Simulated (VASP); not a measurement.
Crystal: AlN.

```
CELL_PARAMETERS angstrom
0.00000 2.18399 2.18399
2.18399 0.00000 2.18399
2.18399 2.18399 0.00000
ATOMIC_POSITIONS crystal
Al 0.00000 0.00000 0.00000
N 0.25000 0.25000 0.25000
```

Base run:

- Program: VASP 6.6.1
- Functional: PBE-based screened hybrid with 30 % exact exchange
- Potentials or basis: VASP PAW PBE potentials, release 64 (Al, N)
- Cutoff: 520 eV
- k mesh: 6 × 6 × 6
- Occupations: gaussian, width 0.01 eV
- Spin: no spin polarisation

Its results: band gap on the k mesh 4.81 eV (least direct gap 5.83 eV); pressure -1.6 GPa.

Task: The run is repeated on the same cell with these changes: functional from PBE-based screened hybrid with 30 % exact exchange to PBE-based screened hybrid with 15 % exact exchange; share of exact exchange from 0.3 to 0.15. What comes out?

Result: Band gap on the k mesh 4.05 eV (least direct gap 5.00 eV); pressure 1.5 GPa.

Caveats: the PAW data sets were made with another functional, which shifts forces and pressure a little.

A k mesh can miss the band edges.

Run times: of two timed runs behind this (inputs of 2 atoms), the shorter needed 5.4 min of wall time and the longer 6 min, on one MPI rank of AMD EPYC 7R13 (Zen 3). Launch command: `mpirun -np 1 vasp_std > vasp.out`. The hosts were shared with other jobs, which can slow a run.
